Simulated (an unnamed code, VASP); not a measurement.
**Ga2Sb2CO in VASP and in the unnamed code**

Contents of INCAR:

```
SYSTEM = Ga2Sb2CO
ALGO = Normal
DIPOL = 0.5 0.5 0.361
EDIFF = 1E-6
ENCUT = 520
GGA = PE
IDIPOL = 3
ISIF = 2
ISMEAR = 0
IVDW = 12
LASPH = .TRUE.
LCHARG = .TRUE.
LDIPOL = .TRUE.
LELF = .TRUE.
LREAL = .FALSE.
LVACPOTAV = .TRUE.
LVHAR = .TRUE.
LWAVE = .FALSE.
NBANDS = 32
NELM = 60
PREC = Accurate
SIGMA = 0.1
```

Contents of KPOINTS:

```
k-points
0
G
  6 6 1
  0 0 0
```

File POSCAR:

```
Ga2Sb2CO
1.0
    4.3343814621      0.0000000000      0.0000000000
   -2.1671907311      3.7536844559      0.0000000000
    0.0000000000      0.0000000000     23.3197422777
Sb Ga O C
2 2 1 1
Direct
    0.0000000000      0.0000000000      0.1715284823
    0.3333333333      0.6666666667      0.3301590654
    0.3333333333      0.6666666667      0.2094685204
    0.6666666667      0.3333333333      0.3632005095
    0.8888888889      1.2222222222      0.5218643557
    0.8888888889      1.2222222222      0.5711787943
```

Input for the unnamed code:

```yaml
crystal:
  lattice:
    - [4.3343814621, 0.0, 0.0]
    - [-2.1671907311, 3.7536844559, 0.0]
    - [0.0, 0.0, 23.3197422777]
  atoms:
    - { symbol: Sb, position: [0.0, 0.0, 0.1715284823] }
    - { symbol: Ga, position: [0.3333333333, 0.6666666667, 0.2094685204] }
    - { symbol: Sb, position: [0.3333333333, 0.6666666667, 0.3301590654] }
    - { symbol: Ga, position: [0.6666666667, 0.3333333333, 0.3632005095] }
    - { symbol: O, position: [0.8888888889, 1.2222222222, 0.5218643557] }
    - { symbol: C, position: [0.8888888889, 1.2222222222, 0.5711787943] }
basis:
  ecutwfc: 420
kpoints:
  mp_grid: { grid: [6, 6, 1] }
hamiltonian:
  xc: pbe
  pseudopotentials: { kind: paw, paw: { folder: soft_1 } }
  dispersion: d3bj
scf:
  occupations: { method: gaussian, width: 0.1 }
output:
  forces: true
  eigenvalues: true
efield:
  axis: 3
  dipole_correction: true
  ramp_width: 0.04
```

Alike in both runs: task single point; functional PBE; dispersion D3(BJ); k mesh 6 × 6 × 1; occupations gaussian, width 0.1 eV; no spin polarisation.

|  | VASP | unnamed code |
| --- | --- | --- |
| version | VASP 6.6.1 | unnamed code |
| potentials or method | VASP PAW PBE potentials, release 64 (Sb, Ga_d, O, C) | scalar-relativistic, plane waves, PAW |
| plane-wave cutoff (eV) | 520 | 420 |
| valence electrons in the cell | 46 | 66 |

```csv
,VASP,unnamed code,unnamed code less VASP
gap on the k mesh at the Fermi level (eV),0.05,0.04,-0.004
least direct gap on the mesh (eV),0.13,0.14,+0.005
rms of the force components (eV/Å),0.240,0.508,+0.2677
```

One of these differences is far larger than is usual between the two programs; its cause wasn't traced. VASP's potentials hold 46 valence electrons a cell and the unnamed code's 66, so a difference there can come from the potentials and not from the codes.

Neither program's run includes spin-orbit coupling. Noted on VASP's run: the standard files for N, O and F lose accuracy on very short bonds.

Run times:

- unnamed code: 31 s of wall time on 1 thread of an Arm Neoverse V2, started by `dft run input.yaml --threads 1 --pin off --max-ram 3072MiB --backend cpu --events-out ev --progress --plain --runs-dir out`.

Each time is that of a single run on a shared host, so it is rough. A time includes anything else that the run computed. The unnamed code was a development build.
